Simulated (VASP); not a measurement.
# TiTe2 (P-3m1) in VASP: a series of runs

TiTe2 is run at these levels: PBE; tasks: single point.

Program: VASP 6.6.1. These are calculated values, not measurements. Logs are shortened: lines on timing, memory, paths and dates and some standing lists are left out, and cuts for length are marked.

**1. The cell of the first run**

The structure is trigonal, space group P-3m1 (No. 164). The conventional cell has a = 3.871 Å, b = 3.871 Å, c = 6.498 Å, α = 90.00°, β = 90.00°, γ = 120.00°. Within 3.7 Å of Ti (site symmetry -3m) lie 6 Te at 2.81 Å. Te (site symmetry 3m) has 3 Ti at 2.81 Å and 9 Te at 3.81 to 3.87 Å within 3.9 Å.

**2. Single point, PBE (strain +0.025 along x and y, +0.000 along z)**

Input file INCAR:

```
SYSTEM = TiTe2
  PREC = Accurate
  ENCUT = 520
  EDIFF = 1E-7
  ISMEAR = 0
  SIGMA = 0.15
  LREAL = .FALSE.
  LASPH = .TRUE.
  NELM = 80
  ALGO = Normal
  ISIF = 2
  LWAVE = .FALSE.
  LCHARG = .TRUE.
  GGA = PE
  LELF = .TRUE.
  LVHAR = .TRUE.
  NBANDS = 19
```

Input file KPOINTS:

```
regular mesh
0
G
  12 12 8
  0 0 0
```

Input file POSCAR:

```
TiTe2
1.0
    3.8714259098      0.0000000000      0.0000000000
   -1.9357129549      3.3527531868      0.0000000000
    0.0000000000      0.0000000000      6.4980000000
Ti Te
1 2
Direct
    0.0000000000      0.0000000000      0.0000000000
    0.6666666667      0.3333333333      0.2628000000
    0.3333333333      0.6666666667      0.7372000000
```

Potentials or basis: VASP PAW PBE potentials, release 64 (Ti_sv, Te).

Run with:

```console
> cat potpaw_PBE.64/Ti_sv/POTCAR potpaw_PBE.64/Te/POTCAR > POTCAR
> mpirun -np 1 vasp_std > vasp.out
```

OUTCAR:

```text
SYSTEM = TiTe2
   PREC = Accurate
   ENCUT = 520
   EDIFF = 1E-7
   ISMEAR = 0
   LREAL = .FALSE.
   LASPH = .TRUE.
   NELM = 80
   ISIF = 2
   GGA = PE

 ion  position               nearest neighbor table
   1  0.000  0.000  0.000-   2 2.81   3 2.81   2 2.81   3 2.81   2 2.81   3 2.81
   2  0.667  0.333  0.263-   1 2.81   1 2.81   1 2.81
   3  0.333  0.667  0.737-   1 2.81   1 2.81   1 2.81

  LATTYP: Found a hexagonal cell.
 ALAT       =     3.8714259098
 C/A-ratio  =     1.6784513384

  Lattice vectors:

 A1 = (   3.8714259098,   0.0000000000,   0.0000000000)
 A2 = (  -1.9357129549,   3.3527531868,   0.0000000000)
 A3 = (   0.0000000000,   0.0000000000,   6.4980000000)

Analysis of symmetry for initial positions (statically):
=====================================================================
 Subroutine PRICEL returns:
 Original cell was already a primitive cell.

 Routine SETGRP: Setting up the symmetry group for a
 hexagonal supercell.

 Subroutine GETGRP returns: Found 12 space group operations
 (whereof 12 operations were pure point group operations)
 out of a pool of 24 trial point group operations.

The static configuration has the point symmetry D_3d.

Analysis of symmetry for dynamics (positions and initial velocities):
=====================================================================
 Subroutine PRICEL returns:
 Original cell was already a primitive cell.

 Routine SETGRP: Setting up the symmetry group for a
 hexagonal supercell.

 Subroutine GETGRP returns: Found 12 space group operations
 (whereof 12 operations were pure point group operations)
 out of a pool of 24 trial point group operations.

The dynamic configuration has the point symmetry D_3d.

 Subroutine INISYM returns: Found 12 space group operations
 (whereof 12 operations are pure point group operations),
 and found     1 'primitive' translations

----------------------------------------------------------------------------------------

                                     Primitive cell

  volume of cell :      84.3436

  direct lattice vectors                    reciprocal lattice vectors
     3.871425910  0.000000000  0.000000000     0.258302761  0.149131168  0.000000000
    -1.935712955  3.352753187  0.000000000     0.000000000  0.298262337  0.000000000
     0.000000000  0.000000000  6.498000000     0.000000000  0.000000000  0.153893506

  length of vectors
     3.871425910  3.871425910  6.498000000     0.298262337  0.298262337  0.153893506

  position of ions in fractional coordinates (direct lattice)
     0.000000000  0.000000000  0.000000000
     0.666666667  0.333333333  0.262800000
     0.333333333  0.666666667  0.737200000

  ion indices of the primitive-cell ions
   primitive index   ion index
                 1           1
                 2           2
                 3           3

----------------------------------------------------------------------------------------

 KPOINTS: regular mesh

Automatic generation of k-mesh.
 Grid dimensions read from file:
 generate k-points for:   12   12    8

 Generating k-lattice:

  Cartesian coordinates                     Fractional coordinates (reciprocal lattice)
     0.021525230  0.012427597  0.000000000     0.083333333  0.000000000  0.000000000
     0.000000000  0.024855195  0.000000000     0.000000000  0.083333333  0.000000000
     0.000000000  0.000000000  0.019236688     0.000000000  0.000000000  0.125000000

  Length of vectors
     0.024855195  0.024855195  0.019236688

  Shift w.r.t. Gamma in fractional coordinates (k-lattice)
     0.000000000  0.000000000  0.000000000

 Subroutine IBZKPT returns following result:
 ===========================================

 Found    131 irreducible k-points:

 Following reciprocal coordinates:
            Coordinates               Weight
  0.000000  0.000000  0.000000      1.000000
  0.083333  0.000000  0.000000      6.000000
  0.166667  0.000000  0.000000      6.000000
  0.250000 -0.000000  0.000000      6.000000
  0.333333 -0.000000  0.000000      6.000000
  0.416667  0.000000  0.000000      6.000000
[... 16 lines left out ...]
  0.166667  0.000000  0.125000      6.000000
  0.000000  0.166667  0.125000      6.000000
 [... further k-points ...]
   k-points           NKPTS =    131   k-points in BZ     NKDIM =    131   number of bands    NBANDS=     19
   number of dos      NEDOS =    301   number of ions     NIONS =      3
   total plane-waves  NPLWV =  43200
   dimension x,y,z NGX =    30 NGY =   30 NGZ =   48
   dimension x,y,z NGXF=    60 NGYF=   60 NGZF=   96
   ions per type =               1   2
   NGX,Y,Z   is equivalent  to a cutoff of  12.88, 12.88, 12.28 a.u.
   NGXF,Y,Z  is equivalent  to a cutoff of  25.77, 25.77, 24.56 a.u.
 SYSTEM =  TiTe2
   PREC   = accura    normal or accurate (medium, high low for compatibility)
   ISTART =      0    job   : 0-new  1-cont  2-samecut
   ICHARG =      2    charge: 1-file 2-atom 10-const
   ISPIN  =      1    spin polarized calculation?
   LNONCOLLINEAR =      F non collinear calculations
   LSORBIT =      F    spin-orbit coupling
   LASPH  =      T    aspherical Exc in radial PAW
   ENCUT  =  520.0 eV  38.22 Ry    6.18 a.u.   7.20  7.20 12.08*2*pi/ulx,y,z
   NELM   =     80;   NELMIN=  2; NELMDL= -5     # of ELM steps
   EDIFF  = 0.1E-06   stopping-criterion for ELM
   LREAL  =      F    real-space projection
   EDIFFG = 0.1E-05   stopping-criterion for IOM
   NSW    =      0    number of steps for IOM
   IBRION =     -1    ionic relax: 0-MD 1-quasi-New 2-CG
   NFREE  =      0    steps in history (QN), initial steepest desc. (CG)
   ISIF   =      2    stress and relaxation
   ISYM   =      2    0-nonsym 1-usesym 2-fastsym
   POTIM  = 0.5000    time-step for ionic-motion
   TEBEG  =    0.0;   TEEND  =   0.0 temperature during run
   PSTRESS=    0.0 pullay stress
   NELECT =      24.0000    total number of electrons
   NUPDOWN=      -1.0000    fix difference up-down
   EMIN   =  10.00;   EMAX   =-10.00  energy-range for DOS
   EFERMI =   0.00;   METHOD = LEGACY
   ISMEAR =     0;   SIGMA  =   0.15  broadening in eV -4-tet -1-fermi 0-gaus
   EFERMI_NEDOS =   21; number of points for ismear=-14 and -15
   IALGO  =     38    algorithm
   IMIX   =      4    mixing-type and parameters
     AMIX     =   0.40;   BMIX     =  1.00
     AMIX_MAG =   1.60;   BMIX_MAG =  1.00
  volume/ion in A,a.u.               =      28.11       189.73
  Fermi-wavevector in a.u.,A,eV,Ry     =   1.076782  2.034823 15.775407  1.159460
  Thomas-Fermi vector in A             =   2.212676
   LORBIT       =      0    0 simple, 1 ext, 2 COOP (PROOUT), +10 PAW based schemes
   GGA     = PE    functional components
   LHFCALC =     F    Hartree Fock is set to
   AEXX    =    0.0000 exact exchange contribution
   IVDW    =     0    specifies the selected vdW correction
   LEPSILON=     F    determine dielectric tensor
   LRPA    =     F    only Hartree local field effects (RPA)
 non-spin polarized calculation
 Gauss-broadening in eV      SIGMA  =   0.15
  energy-cutoff  :      520.00
  volume of cell :       84.34
 maximum number of plane-waves:      2292
 NGX is ok and might be reduce to    30

 number of electron      24.0000001 magnetization

 Free energy of the ion-electron system (eV)
  ---------------------------------------------------
  ext. energy  EPLUGINS =         0.00000000
  ---------------------------------------------------
  free energy    TOTEN  =       -16.18668942 eV

  energy without entropy =      -16.17028035  energy(sigma->0) =      -16.17848488

 E-fermi :   6.2753     XC(G=0):  -9.6379

 val. band max:        6.2630003981   @ k =   0.0000   0.4167   0.3750
 cond. band min:       6.2799325019   @ k =   0.4167   0.0000   0.1250
 fundamental gap:      0.0169321038
 Fermi energy:         6.2753153280

 k-point     1 :       0.0000    0.0000    0.0000
  band No.  band energies     occupation
      1     -51.3750      2.00000
      2     -27.6246      2.00000
      3     -27.6246      2.00000
      4     -27.5720      2.00000
      5      -5.8765      2.00000
      6      -4.4330      2.00000
[... 11 lines left out ...]
     18      11.0968      0.00000
     19      11.7850      0.00000

 k-point     2 :       0.0833    0.0000    0.0000
  band No.  band energies     occupation
      1     -51.3749      2.00000
      2     -27.6267      2.00000
      3     -27.6251      2.00000
      4     -27.5716      2.00000
      5      -5.8071      2.00000
      6      -4.4004      2.00000
[... 11 lines left out ...]
     18      11.6113      0.00000
     19      12.1976      0.00000

 k-point     3 :       0.1667    0.0000    0.0000
  band No.  band energies     occupation
      1     -51.3745      2.00000
      2     -27.6322      2.00000
      3     -27.6264      2.00000
      4     -27.5703      2.00000
      5      -5.6050      2.00000
      6      -4.3104      2.00000
[... 11 lines left out ...]
     18      12.1054      0.00000
     19      12.8840      0.00000

 k-point     4 :       0.2500   -0.0000    0.0000
  band No.  band energies     occupation
      1     -51.3740      2.00000
      2     -27.6398      2.00000
      3     -27.6281      2.00000
      4     -27.5686      2.00000
      5      -5.2917      2.00000
      6      -4.1885      2.00000
[... 407 lines left out ...]
     18      11.6585      0.00000
     19      12.4322      0.00000

 k-point    23 :       0.1667    0.0000    0.1250
  band No.  band energies     occupation
      1     -51.3745      2.00000
      2     -27.6322      2.00000
      3     -27.6264      2.00000
      4     -27.5703      2.00000
      5      -5.5697      2.00000
      6      -4.3732      2.00000
[... 11 lines left out ...]
     18      11.9799      0.00000
     19      12.7230      0.00000

 k-point    24 :       0.0000    0.1667    0.1250
  band No.  band energies     occupation
      1     -51.3745      2.00000
      2     -27.6322      2.00000
      3     -27.6264      2.00000
      4     -27.5703      2.00000
      5      -5.5658      2.00000
      6      -4.3809      2.00000
[... 11 lines left out ...]
     18      12.2768      0.00000
     19      12.8232      0.00000

 [... further k-points ...]

------------------------ aborting loop because EDIFF is reached ----------------------------------------

  FORCE on cell =-STRESS in cart. coord.  units (eV):
  Direction    XX          YY          ZZ          XY          YZ          ZX
  --------------------------------------------------------------------------------------
  -------------------------------------------------------------------------------------
  Total       -1.2860723     -1.2860723     -0.4255196      0.0000000     -0.0000000      0.0000000
  in kB      -24.4300149    -24.4300149     -8.0830999      0.0000000     -0.0000000      0.0000000
  external PRESSURE =     -18.9810432 kB  Pullay stress =       0.0000000 kB

 VOLUME and BASIS-vectors are now :
 -----------------------------------------------------------------------------
  energy-cutoff  :      520.00
  volume of cell :       84.34
      direct lattice vectors                 reciprocal lattice vectors
     3.871425910  0.000000000  0.000000000     0.258302761  0.149131168  0.000000000
    -1.935712955  3.352753187  0.000000000     0.000000000  0.298262337  0.000000000
     0.000000000  0.000000000  6.498000000     0.000000000  0.000000000  0.153893506

 POSITION                                       TOTAL-FORCE (eV/Angst)
 -----------------------------------------------------------------------------------
      0.00000      0.00000      0.00000         0.000000      0.000000      0.000000
      1.93571      1.11758      1.70767         0.000000      0.000000     -0.267781
     -0.00000      2.23517      4.79033        -0.000000      0.000000      0.267781
 -----------------------------------------------------------------------------------
    total drift:                               -0.000000      0.000000     -0.000000

  FREE ENERGIE OF THE ION-ELECTRON SYSTEM (eV)
  ---------------------------------------------------
  free  energy   TOTEN  =       -16.1866894175 eV

  energy  without entropy=      -16.1702803485  energy(sigma->0) =      -16.17848488
```

Wall time 2.1 min (1 thread of Intel Xeon 6975P-C (Granite Rapids), shared host); peak memory 0.34 GiB.

Results:

```
Free energy            : -16.1867 eV
Pressure               : -1.9 GPa
Largest force          : 0.268 eV/Å
Band gap on the k mesh : zero (bands 12 and 13 overlap by 0.59 eV)
```

Forces on the atoms (eV/Å):
```
Ti   0.000  0.000  0.000
Te   0.000  0.000 -0.268
Te   0.000  0.000  0.268
```

Levels at points of the mesh, in eV from the Fermi level:
```
           k point  band 9  band 10  band 11  band 12  band 13  band 14  band 15  band 16
(0.00, 0.00, 0.00)   -1.75     0.32     0.32     0.38     0.63     0.83     0.83     2.79
(0.50, 0.00, 0.00)   -2.62    -2.29    -1.75    -1.24     0.02     0.97     1.27     2.26
(0.00, 0.00, 0.50)   -1.67    -1.67     0.31     0.31     0.51     0.51     0.93     3.20
(0.50, 0.00, 0.50)   -2.26    -2.03    -0.93    -0.72    -0.20     0.97     1.24     2.40
```

Caveat: the cell differs from its parent crystal (strain +0.025 along x and y, +0.000 along z); spin-orbit coupling is left out, which moves the levels of the heavy elements; this functional lacks dispersion, which binds layers or chains, so the pressure and a relaxed spacing across them are unreliable.

**3. Single point, PBE (strain +0.050 along x and y, -0.025 along z)**

Input file INCAR:

```
SYSTEM = TiTe2
PREC = Accurate
ENCUT = 520
EDIFF = 1E-6
ISMEAR = 0
SIGMA = 0.15
LREAL = .FALSE.
LASPH = .TRUE.
NELM = 80
ALGO = Normal
ISIF = 2
LWAVE = .FALSE.
LCHARG = .TRUE.
GGA = PE
LELF = .TRUE.
LVHAR = .TRUE.
NBANDS = 19
```

Input file KPOINTS:

```
Automatic mesh
0
G
  12 12 8
  0 0 0
```

Input file POSCAR:

```
TiTe2
1.0
    3.9658509320      0.0000000000      0.0000000000
   -1.9829254660      3.4345276547      0.0000000000
    0.0000000000      0.0000000000      6.3355500000
Ti Te
1 2
Direct
    0.0000000000      0.0000000000      0.0000000000
    0.6666666667      0.3333333333      0.2628000000
    0.3333333333      0.6666666667      0.7372000000
```

Potentials or basis: VASP PAW PBE potentials, release 64 (Ti_sv, Te).

Run with:

```console
> cat potpaw_PBE.64/Ti_sv/POTCAR potpaw_PBE.64/Te/POTCAR > POTCAR
> mpirun -np 1 vasp_std > vasp.out
```

It took 2 min on 1 thread of Intel Xeon 6975P-C (Granite Rapids), shared host; peak memory 0.35 GiB.

It converged, with:

- Free energy: -16.1134 eV
- Pressure: -2.9 GPa
- Largest force: 0.284 eV/Å
- Band gap on the k mesh: zero (bands 12 and 13 overlap by 0.58 eV)

Forces in eV/Å, atoms in the order of the input:
```
Ti   0.000  0.000  0.000
Te   0.000  0.000 -0.284
Te   0.000  0.000  0.284
```

Stress tensor (GPa, compression positive):
```
-4.03  0.00  0.00
 0.00 -4.03  0.00
 0.00  0.00 -0.60
```

Levels at points of the mesh, in eV from the Fermi level:
```tsv
k point	band 9	band 10	band 11	band 12	band 13	band 14	band 15	band 16
(0.00, 0.00, 0.00)	-1.95	0.23	0.23	0.44	0.58	0.58	0.85	2.59
(0.50, 0.00, 0.00)	-2.62	-2.25	-1.80	-1.47	0.04	0.80	1.04	2.17
(0.00, 0.00, 0.50)	-1.85	-1.85	0.22	0.22	0.23	0.23	0.89	3.06
(0.50, 0.00, 0.50)	-2.13	-2.12	-0.90	-0.81	-0.14	0.80	1.02	2.24
```

Caveat: the cell differs from its parent crystal (strain +0.050 along x and y, -0.025 along z); spin-orbit coupling is left out, which moves the levels of the heavy elements; this functional lacks dispersion, which binds layers or chains, so the pressure and a relaxed spacing across them are unreliable.

(Part 1 of 2 ends here.)

The gap in the log of VASP goes by the Fermi energy; the results here count the filled bands.